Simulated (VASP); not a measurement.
Input of a VASP 6.6.1 run:

INCAR

```
PREC = Accurate ; ENCUT = 400
EDIFF = 1E-6 ; ISMEAR = -1
SIGMA = 0.05 ; LREAL = Auto
LASPH = T ; NELM = 120
ALGO = Normal ; ISIF = 2
LWAVE = F ; LCHARG = F
GGA = PE ; NBANDS = 86
ISYM = -1 ; GGA_COMPAT = F
```

Contents of KPOINTS:

```
explicit points
1
Reciprocal
  0.25000000   0.25000000   0.25000000 1
```

The input POSCAR:

```
CoSi2
1.0
    7.4169260000     -0.1672480000     -0.1219080000
   -0.1672480000      7.1745680000      0.0683210000
   -0.1219080000      0.0683210000      6.7525770000
Si Co
16 8
Direct
    0.5212751206      0.6506863414      0.7306657985
    0.0455245994      0.6033419914      0.3960678841
    0.1258295371      0.0367602383      0.7012032785
    0.6946876112      0.6643441173      0.0536009175
    0.4034394984      0.3100264396      0.8267103338
    0.7054983381      0.0992199471      0.3460858107
    0.7762613814      0.8583064560      0.6037108673
    0.6807091676      0.3978737020      0.5184396659
    0.3730497003      0.5369639141      0.3824841733
    0.1543947177      0.1089031401      0.3316875290
    0.0155593769      0.7184143070      0.9801521743
    0.9102634347      0.3660797757      0.1922468205
    0.6814757067      0.1560707726      0.9732450928
    0.4417143105      0.9069647036      0.4424100270
    0.3901469002      0.8377417463      0.0002219411
    0.0294889760      0.3528152200      0.8528883497
    0.2427967728      0.7347194097      0.6686217875
    0.9521502446      0.0668956029      0.0775482246
    0.8323964715      0.1585989617      0.6685588553
    0.1722811984      0.3439892187      0.5800799856
    0.2093709120      0.8235386153      0.2448598524
    0.4930933091      0.0125412025      0.7552752366
    0.5912526072      0.3859566280      0.1831902813
    0.9008339502      0.5816733606      0.6674462741
```

Potentials or basis: VASP PAW PBE potentials, release 64 (Si, Co).

Command:

```console
$ cat potpaw_PBE.64/Si/POTCAR potpaw_PBE.64/Co/POTCAR > POTCAR
$ mpirun -np 1 vasp_std > vasp.out
```

Q: Estimate the largest force.

A: 1.777 eV/Å.

Q: What does it give for the pressure?

A: -5.9 GPa.

Forces on the atoms (eV/Å):
```
Si   1.229 -0.888 -0.025
Si  -0.037 -0.394 -0.319
Si   0.159 -0.431  0.336
Si  -0.483 -0.272 -0.481
Si   0.016  0.200  0.114
Si  -0.334 -0.566 -0.444
Si  -0.201 -0.201  0.104
Si  -0.557  0.518  0.089
Si   0.062 -0.068  0.070
Si  -0.334  0.788  0.488
Si   0.427  0.745 -0.186
Si   0.110  0.065 -0.519
Si  -0.458  0.189 -0.011
Si   0.549  0.117 -0.423
Si   0.200 -0.001 -0.355
Si  -0.059 -0.267  1.756
Co  -0.409  0.631 -0.048
Co   0.676 -0.097 -0.249
Co   0.226  0.071  0.411
Co   0.138  0.003 -1.216
Co  -0.209 -0.312  0.141
Co  -0.440  0.272 -0.387
Co   0.240 -0.325  0.188
Co  -0.511  0.223  0.966
```

Caveat: the atoms stand as in a frame of molecular dynamics. Spin polarisation is off, so any magnetic state and its effect on volume and gap are missing.

The PBE single point behind this (24 atoms in its input) needed 62 s (wall time) on one MPI rank of Intel Xeon 6975P-C (Granite Rapids). The host was shared with other jobs, which can slow a run.
